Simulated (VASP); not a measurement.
Input of a VASP 6.6.1 run:

Contents of POSCAR:

```
CmTe
1.0
    3.8593824689      0.0000000000      0.0000000000
    0.0000000000      3.8593824689      0.0000000000
    0.0000000000      0.0000000000      3.8593824689
Cm Te
1 1
Direct
    0.0000000000      0.0000000000      0.0000000000
    0.5000000000      0.5000000000      0.5000000000
```

File INCAR.step1:

```
PREC     = Accurate       # precision mode
ENCUT    = 520            # plane-wave cutoff, eV
ISMEAR   = 0              # smearing method
SIGMA    = 0.05           # smearing width, eV
LREAL    = F              # projectors in reciprocal space
LASPH    = T              # aspherical terms in the spheres
NELM     = 150            # most SCF steps
ISPIN    = 2              # spin polarisation
MAGMOM   = 7 0            # initial moments
LMAXMIX  = 6              # l up to which the mixer works
LDAU     = T              # DFT+U
LDAUTYPE = 2            
LDAUL    = 3 -1           # shell
LDAUU    = 4 0            # U, eV
LDAUJ    = 0 0          
NBANDS   = 23             # bands
GGA      = PE             # functional
ALGO     = Normal         # electronic algorithm
EDIFF    = 1E-4           # SCF threshold, eV
LWAVE    = T              # write WAVECAR
LCHARG   = F              # write CHGCAR
```

The input INCAR.step2:

```
PREC     = Accurate       # precision mode
ENCUT    = 520            # plane-wave cutoff, eV
EDIFF    = 1E-6           # SCF threshold, eV
ISMEAR   = 0              # smearing method
SIGMA    = 0.05           # smearing width, eV
LREAL    = F              # projectors in reciprocal space
LASPH    = T              # aspherical terms in the spheres
NELM     = 150            # most SCF steps
ALGO     = Normal         # electronic algorithm
ISIF     = 2              # what is computed and relaxed
LWAVE    = F              # write WAVECAR
LCHARG   = T              # write CHGCAR
ISPIN    = 2              # spin polarisation
MAGMOM   = 7 0            # initial moments
LORBIT   = 11             # projections on sites
LMAXMIX  = 6              # l up to which the mixer works
LDAU     = T              # DFT+U
LDAUTYPE = 2            
LDAUL    = 3 -1           # shell
LDAUU    = 4 0            # U, eV
LDAUJ    = 0 0          
LDAUPRINT= 1            
METAGGA  = R2SCAN         # meta-GGA
LMIXTAU  = T            
LELF     = T              # ELF
LVHAR    = T            
NBANDS   = 23             # bands
ISTART   = 1
```

File KPOINTS:

```
Automatic mesh
0
Gamma
  5 5 5
```

Potentials or basis: VASP PAW PBE potentials, release 64 (Cm, Te).

Launch:

```sh
$ cat potpaw_PBE.64/Cm/POTCAR potpaw_PBE.64/Te/POTCAR > POTCAR
$ cp INCAR.step1 INCAR
$ mpirun -np 1 vasp_std > vasp.out
$ cp INCAR.step2 INCAR
$ mpirun -np 1 vasp_std > vasp.out
```

Problem. What does it give for the net moment?

Solution. 7.89 μB per cell.

Problem. Estimate the site moments.

Solution. Cm +7.08; Te -0.10 μB.

Eigenvalues of the final occupation matrices:
| site | spin | trace | eigenvalues |
| --- | --- | --- | --- |
| site 1 f | 1 | 6.93 | 0.99 0.99 0.99 0.99 0.99 0.99 1.00 |
| site 1 f | 2 | 0.04 | 0.00 0.00 0.00 0.00 0.00 0.00 0.02 |

Caveat: the magnetic or orbital state may not be the lowest; spin-orbit coupling is left out, which moves the levels of the heavy elements; the U is typed as a test and isn't derived for this compound.

Timing: the r2SCAN+U single point behind this (2 atoms in its input) took 2 min of wall time on one MPI rank of Intel Xeon Platinum 8488C (Sapphire Rapids). The host was shared with other jobs, which can slow a run.
